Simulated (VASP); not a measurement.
A run of VASP 6.6.1:

Contents of INCAR:

```
SYSTEM = GaSb
ALGO = Normal
EDIFF = 1E-6
ENCUT = 520
GGA = PE
ISIF = 2
ISMEAR = 0
LASPH = .TRUE.
LCHARG = .TRUE.
LELF = .TRUE.
LREAL = .FALSE.
LVHAR = .TRUE.
LWAVE = .FALSE.
NBANDS = 16
NELM = 60
PREC = Accurate
SIGMA = 0.15
```

The input KPOINTS:

```
k-points
0
G
  16 16 16
  0 0 0
```

POSCAR

```
GaSb
1.0
   -2.7012000000      2.7012000000      1.7075500000
    2.7012000000     -2.7012000000      1.7075500000
    2.7012000000      2.7012000000     -1.7075500000
Ga Sb
1 1
Direct
    0.2500000000      0.7500000000      0.5000000000
    0.0000000000      0.0000000000      0.0000000000
```

Potentials or basis: VASP PAW PBE potentials, release 64 (Ga_d, Sb).

Command:

```bash
$ cat potpaw_PBE.64/Ga_d/POTCAR potpaw_PBE.64/Sb/POTCAR > POTCAR
$ mpirun -np 1 vasp_std > vasp.out
```

Hardware: 1 thread of Intel(R) Xeon(R) Platinum 8488C (Sapphire Rapids) (shared host).

Task: How long does it take, and how much memory?

Result: Run time: 80 s on 1 thread of Intel(R) Xeon(R) Platinum 8488C (Sapphire Rapids), on a shared host, peak memory 0.41 GiB. Counts: scf iterations 10, k points 349.
